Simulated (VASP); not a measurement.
# B3As4 (Im-3m) in VASP: relaxation of cell and atoms with PBE

Aim: the relaxation of cell and atoms of B3As4 with PBE.

All numbers are computed with VASP 6.6.1; they aren't measurements. Logs are shortened: lines on timing, memory, paths and dates and some standing lists are left out, and cuts for length are marked.

## Step 1: The cell of the first run

Symmetry: Im-3m, No. 229, cubic system. The conventional cell has a = 6.383 Å, b = 6.383 Å, c = 6.383 Å, α = 90.00°, β = 90.00°, γ = 90.00°. B (site symmetry 4/mmm) has 8 As at 2.76 Å and 4 B at 3.19 Å within 3.6 Å. As (site symmetry -3m) has 6 B at 2.76 Å and 6 As at 3.19 Å within 3.6 Å.

The cell was generated, and may not be a known phase.

## Step 2: Relaxation of cell and atoms, PBE

INCAR

```
ALGO = Normal
EDIFF = 1E-7
EDIFFG = -0.08
ENCUT = 500
GGA = PE
GGA_COMPAT = F
IBRION = 2
ISIF = 3
ISMEAR = 0
LASPH = T
LCHARG = F
LREAL = F
LWAVE = F
NELM = 120
NELMIN = 4
NSW = 36
PREC = Accurate
SIGMA = 0.2
```

KPOINTS

```
k-points
0
Gamma
  4 4 4
```

POSCAR

```
B3As4
1.0
   -3.1916326900      3.1916326900      3.1916326900
    3.1916326900     -3.1916326900      3.1916326900
    3.1916326900      3.1916326900     -3.1916326900
B As
3 4
Direct
    0.0000000000      0.5000000000      0.5000000000
    0.5000000000      0.0000000000      0.5000000000
    0.5000000000      0.5000000000      0.0000000000
    0.5000000000      0.5000000000      0.5000000000
    0.0000000000      0.0000000000      0.5000000000
    0.0000000000      0.5000000000      0.0000000000
    0.5000000000      0.0000000000      0.0000000000
```

Potentials or basis: VASP PAW PBE potentials, release 64 (B, As).

Command:

```
cat potpaw_PBE.64/B/POTCAR potpaw_PBE.64/As/POTCAR > POTCAR
mpirun -np 1 vasp_std > vasp.out
```

OUTCAR:

```text
EDIFF = 1E-7
   EDIFFG = -0.08
   ENCUT = 500
   GGA = PE
   IBRION = 2
   ISIF = 3
   ISMEAR = 0
   LASPH = T
   LREAL = F
   NELM = 120
   NELMIN = 4
   NSW = 36
   PREC = Accurate

 ion  position               nearest neighbor table
   1  0.000  0.500  0.500-
   2  0.500  0.000  0.500-
   3  0.500  0.500  0.000-
   4  0.500  0.500  0.500-
   5  0.000  0.000  0.500-
   6  0.000  0.500  0.000-
   7  0.500  0.000  0.000-

  LATTYP: Found a body centered cubic cell.
 ALAT       =     6.3832653800

  Lattice vectors:

 A1 = (  -3.1916326900,   3.1916326900,   3.1916326900)
 A2 = (   3.1916326900,  -3.1916326900,   3.1916326900)
 A3 = (   3.1916326900,   3.1916326900,  -3.1916326900)

Analysis of symmetry for initial positions (statically):
=====================================================================
 Subroutine PRICEL returns:
 Original cell was already a primitive cell.

 Routine SETGRP: Setting up the symmetry group for a
 body centered cubic supercell.

 Subroutine GETGRP returns: Found 48 space group operations
 (whereof 48 operations were pure point group operations)
 out of a pool of 48 trial point group operations.

The static configuration has the point symmetry O_h .

Analysis of symmetry for dynamics (positions and initial velocities):
=====================================================================
 Subroutine PRICEL returns:
 Original cell was already a primitive cell.

 Routine SETGRP: Setting up the symmetry group for a
 body centered cubic supercell.

 Subroutine GETGRP returns: Found 48 space group operations
 (whereof 48 operations were pure point group operations)
 out of a pool of 48 trial point group operations.

The dynamic configuration has the point symmetry O_h .

 Subroutine INISYM returns: Found 48 space group operations
 (whereof 48 operations are pure point group operations),
 and found     1 'primitive' translations

----------------------------------------------------------------------------------------

                                     Primitive cell

  volume of cell :     130.0465

  direct lattice vectors                    reciprocal lattice vectors
    -3.191632690  3.191632690  3.191632690     0.000000000  0.156659631  0.156659631
     3.191632690 -3.191632690  3.191632690     0.156659631  0.000000000  0.156659631
     3.191632690  3.191632690 -3.191632690     0.156659631  0.156659631  0.000000000

  length of vectors
     5.528069978  5.528069978  5.528069978     0.221550175  0.221550175  0.221550175

  position of ions in fractional coordinates (direct lattice)
     0.000000000  0.500000000  0.500000000
     0.500000000  0.000000000  0.500000000
     0.500000000  0.500000000  0.000000000
     0.500000000  0.500000000  0.500000000
     0.000000000  0.000000000  0.500000000
     0.000000000  0.500000000  0.000000000
     0.500000000  0.000000000  0.000000000

  ion indices of the primitive-cell ions
   primitive index   ion index
                 1           1
                 2           2
                 3           3
                 4           4
                 5           5
                 6           6
                 7           7

----------------------------------------------------------------------------------------

 KPOINTS: k-points

Automatic generation of k-mesh.
 Grid dimensions read from file:
 generate k-points for:    4    4    4

 Generating k-lattice:

  Cartesian coordinates                     Fractional coordinates (reciprocal lattice)
     0.000000000  0.039164908  0.039164908     0.250000000  0.000000000  0.000000000
     0.039164908  0.000000000  0.039164908     0.000000000  0.250000000  0.000000000
     0.039164908  0.039164908  0.000000000     0.000000000  0.000000000  0.250000000

  Length of vectors
     0.055387544  0.055387544  0.055387544

  Shift w.r.t. Gamma in fractional coordinates (k-lattice)
     0.000000000  0.000000000  0.000000000

 Subroutine IBZKPT returns following result:
 ===========================================

 Found      8 irreducible k-points:

 Following reciprocal coordinates:
            Coordinates               Weight
  0.000000  0.000000  0.000000      1.000000
  0.250000  0.000000  0.000000     12.000000
  0.500000  0.000000  0.000000      6.000000
  0.250000  0.250000  0.000000     24.000000
  0.250000  0.250000  0.250000      2.000000
 -0.250000  0.250000  0.250000      6.000000
  0.500000  0.500000  0.250000     12.000000
  0.500000  0.500000  0.500000      1.000000
   k-points           NKPTS =      8   k-points in BZ     NKDIM =      8   number of bands    NBANDS=     18
   number of dos      NEDOS =    301   number of ions     NIONS =      7
   total plane-waves  NPLWV =  64000
   dimension x,y,z NGX =    40 NGY =   40 NGZ =   40
   dimension x,y,z NGXF=    80 NGYF=   80 NGZF=   80
   ions per type =               3   4
   NGX,Y,Z   is equivalent  to a cutoff of  12.03, 12.03, 12.03 a.u.
   NGXF,Y,Z  is equivalent  to a cutoff of  24.06, 24.06, 24.06 a.u.
 SYSTEM =  unknown system
   PREC   = accura    normal or accurate (medium, high low for compatibility)
   ISTART =      0    job   : 0-new  1-cont  2-samecut
   ICHARG =      2    charge: 1-file 2-atom 10-const
   ISPIN  =      1    spin polarized calculation?
   LNONCOLLINEAR =      F non collinear calculations
   LSORBIT =      F    spin-orbit coupling
   LASPH  =      T    aspherical Exc in radial PAW
   ENCUT  =  500.0 eV  36.75 Ry    6.06 a.u.  10.08 10.08 10.08*2*pi/ulx,y,z
   NELM   =    120;   NELMIN=  4; NELMDL= -5     # of ELM steps
   EDIFF  = 0.1E-06   stopping-criterion for ELM
   LREAL  =      F    real-space projection
   EDIFFG = -.8E-01   stopping-criterion for IOM
   NSW    =     36    number of steps for IOM
   IBRION =      2    ionic relax: 0-MD 1-quasi-New 2-CG
   NFREE  =      1    steps in history (QN), initial steepest desc. (CG)
   ISIF   =      3    stress and relaxation
   ISYM   =      2    0-nonsym 1-usesym 2-fastsym
   POTIM  = 0.5000    time-step for ionic-motion
   TEBEG  =    0.0;   TEEND  =   0.0 temperature during run
   PSTRESS=    0.0 pullay stress
   NELECT =      29.0000    total number of electrons
   NUPDOWN=      -1.0000    fix difference up-down
   EMIN   =  10.00;   EMAX   =-10.00  energy-range for DOS
   EFERMI =   0.00;   METHOD = LEGACY
   ISMEAR =     0;   SIGMA  =   0.20  broadening in eV -4-tet -1-fermi 0-gaus
   EFERMI_NEDOS =   21; number of points for ismear=-14 and -15
   IALGO  =     38    algorithm
   IMIX   =      4    mixing-type and parameters
     AMIX     =   0.40;   BMIX     =  1.00
     AMIX_MAG =   1.60;   BMIX_MAG =  1.00
  volume/ion in A,a.u.               =      18.58       125.37
  Fermi-wavevector in a.u.,A,eV,Ry     =   0.992753  1.876031 13.409341  0.985559
  Thomas-Fermi vector in A             =   2.124587
   LORBIT       =      0    0 simple, 1 ext, 2 COOP (PROOUT), +10 PAW based schemes
   GGA     = PE    functional components
   LHFCALC =     F    Hartree Fock is set to
   AEXX    =    0.0000 exact exchange contribution
   IVDW    =     0    specifies the selected vdW correction
   LEPSILON=     F    determine dielectric tensor
   LRPA    =     F    only Hartree local field effects (RPA)
 conjugate gradient relaxation of ions
 non-spin polarized calculation
 Gauss-broadening in eV      SIGMA  =   0.20
  energy-cutoff  :      500.00
  volume of cell :      130.05
 maximum number of plane-waves:      3352
   NGX = 21   NGY = 21   NGZ = 21

--------------------------------------- Ionic step        1  -------------------------------------------

 number of electron      29.0000008 magnetization

 Free energy of the ion-electron system (eV)
  ---------------------------------------------------
  ext. energy  EPLUGINS =         0.00000000
  ---------------------------------------------------
  free energy    TOTEN  =       -27.80358632 eV

  energy without entropy =      -27.71371064  energy(sigma->0) =      -27.75864848

 E-fermi :   3.8111     XC(G=0):  -9.8728

 val. band max:        3.7655753353   @ k =   0.5000   0.5000   0.2500
 cond. band min:       3.8152575407   @ k =   0.5000   0.5000   0.2500
 fundamental gap:      0.0496822054
 Fermi energy:         3.8111139600

 k-point     1 :       0.0000    0.0000    0.0000
  band No.  band energies     occupation
      1      -9.3704      2.00000
      2      -5.6748      2.00000
      3      -5.6748      2.00000
      4      -5.6748      2.00000
      5      -1.2809      2.00000
      6      -1.2809      2.00000
[... 10 lines left out ...]
     17       7.4582      0.00000
     18       7.4593      0.00000
[... 208 lines left out ...]
 POSITION                                       TOTAL-FORCE (eV/Angst)
 -----------------------------------------------------------------------------------
      0.00000      2.93707      2.93707         0.000000      0.000000     -0.000000
      0.00000      2.93707      0.00000         0.000000     -0.000000      0.000000
      0.00000      0.00000      2.93707         0.000000      0.000000      0.000000
      1.46854      1.46854      1.46854        -0.000000      0.000000      0.000000
      1.46854      1.46854      4.40561        -0.000000      0.000000      0.000000
      1.46854     -1.46854      1.46854        -0.000000     -0.000000      0.000000
      4.40561      1.46854      1.46854         0.000000      0.000000     -0.000000
 -----------------------------------------------------------------------------------
    total drift:                                0.000000     -0.000000     -0.000000

  FREE ENERGIE OF THE ION-ELECTRON SYSTEM (eV)
  ---------------------------------------------------
  free  energy   TOTEN  =       -29.6343326975 eV

  energy  without entropy=      -29.5660076808  energy(sigma->0) =      -29.60017019

--------------------------------------- Ionic step        3  -------------------------------------------

 number of electron      29.0000004 magnetization

 Free energy of the ion-electron system (eV)
  ---------------------------------------------------
  ext. energy  EPLUGINS =         0.00000000
  ---------------------------------------------------
  free energy    TOTEN  =       -29.66362758 eV

  energy without entropy =      -29.59870510  energy(sigma->0) =      -29.63116634

 E-fermi :   6.6549     XC(G=0): -11.0429

 val. band max:        6.6230850706   @ k =   0.0000   0.0000   0.0000
 cond. band min:       6.6651389349   @ k =   0.5000   0.5000   0.2500
 fundamental gap:      0.0420538644
 Fermi energy:         6.6549166777

 k-point     1 :       0.0000    0.0000    0.0000
  band No.  band energies     occupation
      1      -8.8775      2.00000
      2      -3.0416      2.00000
      3      -3.0416      2.00000
      4      -3.0416      2.00000
      5      -0.2942      2.00000
      6      -0.2942      2.00000
[... 10 lines left out ...]
     17      10.8718      0.00000
     18      12.0108      0.00000
[... 167 lines left out ...]
 POSITION                                       TOTAL-FORCE (eV/Angst)
 -----------------------------------------------------------------------------------
      2.90840      0.00000      0.00000         0.000000     -0.000000     -0.000000
      0.00000      2.90840      0.00000         0.000000     -0.000000      0.000000
      0.00000      0.00000      2.90840         0.000000     -0.000000      0.000000
      1.45420      1.45420      1.45420        -0.000000     -0.000000     -0.000000
      1.45420      1.45420     -1.45420         0.000000      0.000000     -0.000000
      1.45420     -1.45420      1.45420         0.000000      0.000000     -0.000000
     -1.45420      1.45420      1.45420        -0.000000      0.000000      0.000000
 -----------------------------------------------------------------------------------
    total drift:                                0.000000     -0.000000      0.000000

  FREE ENERGIE OF THE ION-ELECTRON SYSTEM (eV)
  ---------------------------------------------------
  free  energy   TOTEN  =       -29.6636275839 eV

  energy  without entropy=      -29.5987051000  energy(sigma->0) =      -29.63116634

 reached required accuracy - stopping structural energy minimisation
```

Wall time 79 s (1 thread of Intel Xeon (Emerald Rapids), shared host); peak memory 0.24 GiB.

What came out:

```yaml
Free_energy: -29.6636 eV
Relaxed_volume: 14.06 Å³/atom
Relaxed_cell: a = 5.037 Å, b = 5.037 Å, c = 5.037 Å, α = 109.47°, β = 109.47°, γ = 109.47°
Space_group_after_relaxing_to_0.1_Å: Im-3m (No. 229)
Energy_gained_by_relaxing: 265.7 meV/atom
Ionic_steps: 3
Pressure_after_relaxing: -0.2 GPa
Band_gap_on_the_k_mesh: zero (an odd number of electrons rules out a gap without spin polarisation)
```

Step by step:
```
step  energy change (eV)  largest force (eV/Å)  pressure (GPa)  volume (Å³)
   1              0.0000                0.0000          -14.26       130.05
   2             -1.8307                0.0000           -2.87       101.35
   3             -1.8600                0.0000           -0.24        98.41
```

Final structure:
```
B As
1.0
    -2.90840    2.90840    2.90840
     2.90840   -2.90840    2.90840
     2.90840    2.90840   -2.90840
B As
3 4
Direct
  0.00000 0.50000 0.50000
  0.50000 0.00000 0.50000
  0.50000 0.50000 0.00000
  0.50000 0.50000 0.50000
  0.00000 0.00000 0.50000
  0.00000 0.50000 0.00000
  0.50000 0.00000 0.00000
```

Levels at points of the mesh, in eV from the Fermi level:
| k point | band 10 | band 11 | band 12 | band 13 | band 14 | band 15 | band 16 | band 17 | band 18 |
| --- | --- | --- | --- | --- | --- | --- | --- | --- | --- |
| (0.00, 0.00, 0.00) | -5.73 | -5.45 | -5.45 | -2.01 | -0.03 | -0.03 | -0.03 | 4.22 | 5.36 |
| (0.50, 0.00, 0.00) | -3.64 | -2.37 | -1.47 | -0.91 | -0.52 | -0.26 | -0.14 | 0.95 | 1.35 |
| (0.50, 0.50, 0.50) | -2.87 | -1.23 | -1.23 | -1.23 | -0.37 | 2.86 | 2.86 | 2.86 | 3.41 |

Caveat: the volume moved by over 15 % at a fixed basis, so the end points are rough; an odd number of electrons without spin polarisation forces a metal; a magnetic or distorted state may lie lower.

The gap in the log of VASP goes by the Fermi energy; the results here count the filled bands.